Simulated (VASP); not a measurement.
# Co (Fm-3m) in VASP: a series of runs

Runs on Co. Level: r2SCAN. Tasks: single point.

Program: VASP 6.6.1. These are calculated values, not measurements. Logs are shortened: lines on timing, memory, paths and dates and some standing lists are left out, and cuts for length are marked.

## 1. The cell of the first run

It takes space group Fm-3m (No. 225, cubic). Conventional cell: a = 3.504 Å, b = 3.504 Å, c = 3.504 Å, α = 90.00°, β = 90.00°, γ = 90.00°. Co (site symmetry m-3m) has 12 Co at 2.48 Å within 3.3 Å.

This isn't the form of Co at room conditions, which is hcp.

## 2. Single point, r2SCAN (10.75 Å³/atom)

POSCAR

```
Co
1.0
    0.0000000000      1.7517737309      1.7517737309
    1.7517737309      0.0000000000      1.7517737309
    1.7517737309      1.7517737309      0.0000000000
Co
1
Direct
    0.0000000000      0.0000000000      0.0000000000
```

INCAR.step1

```
SYSTEM = Co
PREC     = Accurate       ! precision mode
ENCUT    = 520            ! plane-wave cutoff, eV
ISMEAR   = -1             ! smearing method
SIGMA    = 0.1            ! smearing width, eV
LREAL    = .False.        ! projectors in reciprocal space
LASPH    = .True.         ! aspherical terms in the spheres
NELM     = 80             ! most SCF steps
NBANDS   = 10             ! bands
GGA      = PE             ! functional
ALGO     = Normal         ! electronic algorithm
EDIFF    = 1E-4           ! SCF threshold, eV
LWAVE    = .True.         ! write WAVECAR
LCHARG   = .False.        ! write CHGCAR
```

INCAR.step2

```
SYSTEM = Co
PREC     = Accurate       ! precision mode
ENCUT    = 520            ! plane-wave cutoff, eV
EDIFF    = 1E-7           ! SCF threshold, eV
ISMEAR   = -1             ! smearing method
SIGMA    = 0.1            ! smearing width, eV
LREAL    = .False.        ! projectors in reciprocal space
LASPH    = .True.         ! aspherical terms in the spheres
NELM     = 80             ! most SCF steps
ALGO     = Normal         ! electronic algorithm
ISIF     = 2              ! what is computed and relaxed
LWAVE    = .False.        ! write WAVECAR
LCHARG   = .False.        ! write CHGCAR
METAGGA  = R2SCAN         ! meta-GGA
LMIXTAU  = .True.       
NBANDS   = 10             ! bands
ISTART   = 1
```

KPOINTS

```
Automatic mesh
0
Gamma
  18 18 18
  0 0 0
```

Potentials or basis: VASP PAW PBE potentials, release 64 (Co).

On the command line:

```console
$ cat potpaw_PBE.64/Co/POTCAR > POTCAR
$ cp INCAR.step1 INCAR
$ mpirun -np 1 vasp_std > vasp.out
$ cp INCAR.step2 INCAR
$ mpirun -np 1 vasp_std > vasp.out
```

OUTCAR:

```text
SYSTEM = Co
   PREC = Accurate
   ENCUT = 520
   EDIFF = 1E-7
   ISMEAR = -1
   LREAL = .False.
   LASPH = .True.
   NELM = 80
   ISIF = 2
   METAGGA = R2SCAN
   ISTART = 1

 ion  position               nearest neighbor table
   1  0.000  0.000  0.000-

  LATTYP: Found a face centered cubic cell.
 ALAT       =     3.5035474618

  Lattice vectors:

 A1 = (   0.0000000000,   1.7517737309,   1.7517737309)
 A2 = (   1.7517737309,   0.0000000000,   1.7517737309)
 A3 = (   1.7517737309,   1.7517737309,   0.0000000000)

Analysis of symmetry for initial positions (statically):
=====================================================================
 Subroutine PRICEL returns:
 Original cell was already a primitive cell.

 Routine SETGRP: Setting up the symmetry group for a
 face centered cubic supercell.

 Subroutine GETGRP returns: Found 48 space group operations
 (whereof 48 operations were pure point group operations)
 out of a pool of 48 trial point group operations.

The static configuration has the point symmetry O_h .

Analysis of symmetry for dynamics (positions and initial velocities):
=====================================================================
 Subroutine PRICEL returns:
 Original cell was already a primitive cell.

 Routine SETGRP: Setting up the symmetry group for a
 face centered cubic supercell.

 Subroutine GETGRP returns: Found 48 space group operations
 (whereof 48 operations were pure point group operations)
 out of a pool of 48 trial point group operations.

The dynamic configuration has the point symmetry O_h .

 Subroutine INISYM returns: Found 48 space group operations
 (whereof 48 operations are pure point group operations),
 and found     1 'primitive' translations

----------------------------------------------------------------------------------------

                                     Primitive cell

  volume of cell :      10.7514

  direct lattice vectors                    reciprocal lattice vectors
     0.000000000  1.751773731  1.751773731    -0.285424990  0.285424990  0.285424990
     1.751773731  0.000000000  1.751773731     0.285424990 -0.285424990  0.285424990
     1.751773731  1.751773731  0.000000000     0.285424990  0.285424990 -0.285424990

  length of vectors
     2.477382168  2.477382168  2.477382168     0.494370585  0.494370585  0.494370585

  position of ions in fractional coordinates (direct lattice)
     0.000000000  0.000000000  0.000000000

  ion indices of the primitive-cell ions
   primitive index   ion index
                 1           1

----------------------------------------------------------------------------------------

 KPOINTS: Automatic mesh

Automatic generation of k-mesh.
 Grid dimensions read from file:
 generate k-points for:   18   18   18

 Generating k-lattice:

  Cartesian coordinates                     Fractional coordinates (reciprocal lattice)
    -0.015856944  0.015856944  0.015856944     0.055555556  0.000000000  0.000000000
     0.015856944 -0.015856944  0.015856944     0.000000000  0.055555556  0.000000000
     0.015856944  0.015856944 -0.015856944     0.000000000  0.000000000  0.055555556

  Length of vectors
     0.027465032  0.027465032  0.027465032

  Shift w.r.t. Gamma in fractional coordinates (k-lattice)
     0.000000000  0.000000000  0.000000000

 Subroutine IBZKPT returns following result:
 ===========================================

 Found    195 irreducible k-points:

 Following reciprocal coordinates:
            Coordinates               Weight
  0.000000  0.000000  0.000000      1.000000
  0.055556  0.000000  0.000000      8.000000
  0.111111  0.000000  0.000000      8.000000
  0.166667  0.000000  0.000000      8.000000
  0.222222  0.000000  0.000000      8.000000
  0.277778  0.000000  0.000000      8.000000
[... 16 lines left out ...]
 -0.277778  0.055556  0.000000     24.000000
 -0.222222  0.055556  0.000000     24.000000
 [... further k-points ...]
   k-points           NKPTS =    195   k-points in BZ     NKDIM =    195   number of bands    NBANDS=     10
   number of dos      NEDOS =    301   number of ions     NIONS =      1
   total plane-waves  NPLWV =   5832
   dimension x,y,z NGX =    18 NGY =   18 NGZ =   18
   dimension x,y,z NGXF=    36 NGYF=   36 NGZF=   36
   ions per type =               1
   NGX,Y,Z   is equivalent  to a cutoff of  12.08, 12.08, 12.08 a.u.
   NGXF,Y,Z  is equivalent  to a cutoff of  24.16, 24.16, 24.16 a.u.
 SYSTEM =  Co
   PREC   = accura    normal or accurate (medium, high low for compatibility)
   ISTART =      1    job   : 0-new  1-cont  2-samecut
   ICHARG =      0    charge: 1-file 2-atom 10-const
   ISPIN  =      1    spin polarized calculation?
   LNONCOLLINEAR =      F non collinear calculations
   LSORBIT =      F    spin-orbit coupling
   LASPH  =      T    aspherical Exc in radial PAW
   ENCUT  =  520.0 eV  38.22 Ry    6.18 a.u.   4.61  4.61  4.61*2*pi/ulx,y,z
   NELM   =     80;   NELMIN=  2; NELMDL=  0     # of ELM steps
   EDIFF  = 0.1E-06   stopping-criterion for ELM
   LREAL  =      F    real-space projection
   EDIFFG = 0.1E-05   stopping-criterion for IOM
   NSW    =      0    number of steps for IOM
   IBRION =     -1    ionic relax: 0-MD 1-quasi-New 2-CG
   NFREE  =      0    steps in history (QN), initial steepest desc. (CG)
   ISIF   =      2    stress and relaxation
   ISYM   =      2    0-nonsym 1-usesym 2-fastsym
   POTIM  = 0.5000    time-step for ionic-motion
   TEBEG  =    0.0;   TEEND  =   0.0 temperature during run
   PSTRESS=    0.0 pullay stress
   NELECT =       9.0000    total number of electrons
   NUPDOWN=      -1.0000    fix difference up-down
   EMIN   =  10.00;   EMAX   =-10.00  energy-range for DOS
   EFERMI =   0.00;   METHOD = LEGACY
   ISMEAR =    -1;   SIGMA  =   0.10  broadening in eV -4-tet -1-fermi 0-gaus
   EFERMI_NEDOS =   21; number of points for ismear=-14 and -15
   IALGO  =     38    algorithm
   IMIX   =      4    mixing-type and parameters
     AMIX     =   0.40;   BMIX     =  1.00
     AMIX_MAG =   1.60;   BMIX_MAG =  1.00
  volume/ion in A,a.u.               =      10.75        72.55
  Fermi-wavevector in a.u.,A,eV,Ry     =   1.542888  2.915635 32.388704  2.380503
  Thomas-Fermi vector in A             =   2.648629
   LORBIT       =      0    0 simple, 1 ext, 2 COOP (PROOUT), +10 PAW based schemes
   METAGGA = R2SCAN    functional components
   LHFCALC =     F    Hartree Fock is set to
   AEXX    =    0.0000 exact exchange contribution
   IVDW    =     0    specifies the selected vdW correction
   LEPSILON=     F    determine dielectric tensor
   LRPA    =     F    only Hartree local field effects (RPA)
 non-spin polarized calculation
  energy-cutoff  :      520.00
  volume of cell :       10.75
 maximum number of plane-waves:       303
   NGX =  9   NGY =  9   NGZ =  9

 number of electron       8.9999996 magnetization

 Free energy of the ion-electron system (eV)
  ---------------------------------------------------
  ext. energy  EPLUGINS =         0.00000000
  ---------------------------------------------------
  free energy    TOTEN  =       -12.72538603 eV

  energy without entropy =      -12.65110629  energy(sigma->0) =      -12.68824616

 E-fermi :  10.0226     XC(G=0): -14.6692

 val. band max:       10.0010380102   @ k =  -0.2778   0.0556   0.0000
 cond. band min:      10.0227410318   @ k =   0.3333   0.1111   0.0000
 fundamental gap:      0.0217030215
 Fermi energy:        10.0226034547

 k-point     1 :       0.0000    0.0000    0.0000
  band No.  band energies     occupation
      1       0.8156      2.00000
      2       8.2345      2.00000
      3       8.2345      2.00000
      4       8.2345      2.00000
      5       9.4141      1.99546
      6       9.4141      1.99546
      7      34.2711      0.00000
      8      39.3297      0.00000
      9      39.3298      0.00000
     10      39.3298      0.00000

 k-point     2 :       0.0556    0.0000    0.0000
  band No.  band energies     occupation
      1       0.9447      2.00000
      2       8.1930      2.00000
      3       8.2671      2.00000
      4       8.2671      2.00000
      5       9.3996      1.99607
      6       9.3996      1.99607
      7      34.0002      0.00000
      8      37.6476      0.00000
      9      39.0511      0.00000
     10      39.0512      0.00000

 k-point     3 :       0.1111    0.0000    0.0000
  band No.  band energies     occupation
      1       1.3259      2.00000
      2       8.0799      2.00000
      3       8.3505      2.00000
      4       8.3505      2.00000
      5       9.3701      1.99707
      6       9.3701      1.99707
      7      32.6074      0.00000
      8      36.0002      0.00000
      9      38.5006      0.00000
     10      38.5007      0.00000

 k-point     4 :       0.1667    0.0000    0.0000
  band No.  band energies     occupation
      1       1.9381      2.00000
      2       7.9288      2.00000
      3       8.4367      2.00000
      4       8.4367      2.00000
      5       9.3727      1.99699
      6       9.3728      1.99699
      7      30.0426      0.00000
      8      35.3608      0.00000
      9      37.9589      0.00000
     10      37.9590      0.00000

 k-point     5 :       0.2222    0.0000    0.0000
  band No.  band energies     occupation
      1       2.7367      2.00000
      2       7.7971      2.00000
      3       8.4570      2.00000
      4       8.4570      2.00000
      5       9.4720      1.99191
      6       9.4721      1.99190
      7      27.2274      0.00000
      8      34.8699      0.00000
      9      37.5114      0.00000
     10      37.5115      0.00000

 k-point     6 :       0.2778    0.0000    0.0000
  band No.  band energies     occupation
      1       3.6313      2.00000
      2       7.7781      2.00000
      3       8.3944      2.00000
      4       8.3944      2.00000
      5       9.6754      1.93975
      6       9.6755      1.93973
      7      24.4781      0.00000
      8      34.3100      0.00000
      9      37.1769      0.00000
     10      37.1769      0.00000
[... 183 lines left out ...]
 k-point    21 :      -0.3889    0.0556    0.0000
  band No.  band energies     occupation
      1       5.1817      2.00000
      2       8.1102      2.00000
      3       8.2090      2.00000
      4       8.6894      2.00000
      5      10.1201      0.54795
      6      10.6168      0.00524
      7      19.0379      0.00000
      8      32.3898      0.00000
      9      35.4386      0.00000
     10      37.2762      0.00000

 k-point    22 :      -0.3333    0.0556    0.0000
  band No.  band energies     occupation
      1       4.7584      2.00000
      2       8.0602      2.00000
      3       8.2242      2.00000
      4       8.2964      2.00000
      5       9.8724      1.63590
      6      10.2954      0.12267
      7      21.1800      0.00000
      8      32.5917      0.00000
      9      35.7312      0.00000
     10      38.4134      0.00000

 k-point    23 :      -0.2778    0.0556    0.0000
  band No.  band energies     occupation
      1       4.0196      2.00000
      2       7.7476      2.00000
      3       8.3338      2.00000
      4       8.4052      2.00000
      5       9.5965      1.97216
      6      10.0010      1.10741
      7      23.6734      0.00000
      8      32.8984      0.00000
      9      36.2598      0.00000
     10      39.1157      0.00000

 k-point    24 :      -0.2222    0.0556    0.0000
  band No.  band energies     occupation
      1       3.1319      2.00000
      2       7.7166      2.00000
      3       8.4294      2.00000
      4       8.4960      2.00000
      5       9.3561      1.99745
      6       9.7395      1.88864
      7      26.3768      0.00000
      8      33.2963      0.00000
      9      36.8938      0.00000
     10      39.3432      0.00000

 [... further k-points ...]

------------------------ aborting loop because EDIFF is reached ----------------------------------------

  FORCE on cell =-STRESS in cart. coord.  units (eV):
  Direction    XX          YY          ZZ          XY          YZ          ZX
  --------------------------------------------------------------------------------------
  -------------------------------------------------------------------------------------
  Total       -1.1913156     -1.1913156     -1.1913156      0.0000000     -0.0000000      0.0000000
  in kB     -177.5306741   -177.5306741   -177.5306741      0.0000000     -0.0000000      0.0000000
  external PRESSURE =    -177.5306741 kB  Pullay stress =       0.0000000 kB

 VOLUME and BASIS-vectors are now :
 -----------------------------------------------------------------------------
  energy-cutoff  :      520.00
  volume of cell :       10.75
      direct lattice vectors                 reciprocal lattice vectors
     0.000000000  1.751773731  1.751773731    -0.285424990  0.285424990  0.285424990
     1.751773731  0.000000000  1.751773731     0.285424990 -0.285424990  0.285424990
     1.751773731  1.751773731  0.000000000     0.285424990  0.285424990 -0.285424990

 POSITION                                       TOTAL-FORCE (eV/Angst)
 -----------------------------------------------------------------------------------
      0.00000      0.00000      0.00000         0.000000      0.000000      0.000000
 -----------------------------------------------------------------------------------
    total drift:                                0.000000     -0.000000      0.000000

  FREE ENERGIE OF THE ION-ELECTRON SYSTEM (eV)
  ---------------------------------------------------
  free  energy   TOTEN  =       -12.7253860311 eV

  energy  without entropy=      -12.6511062930  energy(sigma->0) =      -12.68824616
```

Wall time 3.3 min (1 thread of AMD EPYC 7R13, shared host); peak memory 0.11 GiB.

Results:

```yaml
Free_energy: -12.7254 eV
Pressure: -17.8 GPa
Band_gap_on_the_k_mesh: zero (an odd number of electrons rules out a gap without spin polarisation)
```

Levels at points of the mesh, in eV from the Fermi level:
```csv
k point,band 1,band 2,band 3,band 4,band 5,band 6,band 7,band 8,band 9
"(0.00, 0.00, 0.00)",-9.21,-1.79,-1.79,-1.79,-0.61,-0.61,24.25,29.31,29.31
"(0.50, 0.00, 0.00)",-4.73,-1.92,-1.92,-0.13,0.34,0.34,7.19,22.83,26.76
"(0.50, 0.50, 0.00)",-4.73,-4.00,0.24,0.61,0.61,2.85,10.67,16.11,16.11
```

Caveat: the cell stands under tension; the PAW data sets were made with another functional, which shifts forces and pressure a little; the run has no spin polarisation. Spin polarisation is off, so any magnetic state and its effect on volume and gap are missing.

## 3. Single point, r2SCAN, collinear spin, ferromagnetic start

This run uses another cell than the first one, of 10.85 Å³/atom.

POSCAR

```
Co
1.0
    0.0000000000      1.7573623336      1.7573623336
    1.7573623336      0.0000000000      1.7573623336
    1.7573623336      1.7573623336      0.0000000000
Co
1
Direct
    0.0000000000      0.0000000000      0.0000000000
```

INCAR.step1

```
SYSTEM = Co
ALGO = Normal
EDIFF = 1E-4
ENCUT = 520
GGA = PE
ISMEAR = -1
ISPIN = 2
LASPH = .True.
LCHARG = .False.
LMAXMIX = 4
LREAL = .False.
LWAVE = .True.
MAGMOM = 1.7
NBANDS = 14
NELM = 150
PREC = Accurate
SIGMA = 0.05
```

INCAR.step2

```
SYSTEM = Co
ALGO = Normal
EDIFF = 1E-7
ENCUT = 520
ISIF = 2
ISMEAR = -1
ISPIN = 2
ISTART = 1
LASPH = .True.
LCHARG = .False.
LMAXMIX = 4
LMIXTAU = .True.
LORBIT = 11
LREAL = .False.
LWAVE = .False.
MAGMOM = 1.7
METAGGA = R2SCAN
NBANDS = 14
NELM = 150
PREC = Accurate
SIGMA = 0.05
```

KPOINTS

```
k-points
0
Gamma
  15 15 15
  0 0 0
```

Potentials or basis: VASP PAW PBE potentials, release 64 (Co).

On the command line:

```console
$ cat potpaw_PBE.64/Co/POTCAR > POTCAR
$ cp INCAR.step1 INCAR
$ mpirun -np 1 vasp_std > vasp.out
$ cp INCAR.step2 INCAR
$ mpirun -np 1 vasp_std > vasp.out
```

Wall time 6 min (1 thread of AMD EPYC 7R13, shared host); peak memory 0.12 GiB.

The run converged. Its results:

```yaml
Free_energy: -13.2375 eV
Pressure: -0.1 GPa
Net_moment: 1.84 μB per cell
Site_moments: Co +1.89 μB
Valence_electrons_inside_the_program's_atomic_spheres: Co 8.29
```

Levels at points of the mesh, in eV from the Fermi level:
Spin up:
| k point | band 1 | band 2 | band 3 | band 4 | band 5 | band 6 | band 7 | band 8 | band 9 | band 10 |
| --- | --- | --- | --- | --- | --- | --- | --- | --- | --- | --- |
| (0.00, 0.00, 0.00) | -9.67 | -3.50 | -3.50 | -3.50 | -2.84 | -2.84 | 23.58 | 28.05 | 28.05 | 28.05 |
Spin down:
| k point | band 2 | band 3 | band 4 | band 5 | band 6 | band 7 |
| --- | --- | --- | --- | --- | --- | --- |
| (0.00, 0.00, 0.00) | -1.48 | -1.48 | -1.48 | 0.93 | 0.93 | 23.43 |

Caveat: the PAW data sets were made with another functional, which shifts forces and pressure a little.

[end of part 1 of 2]
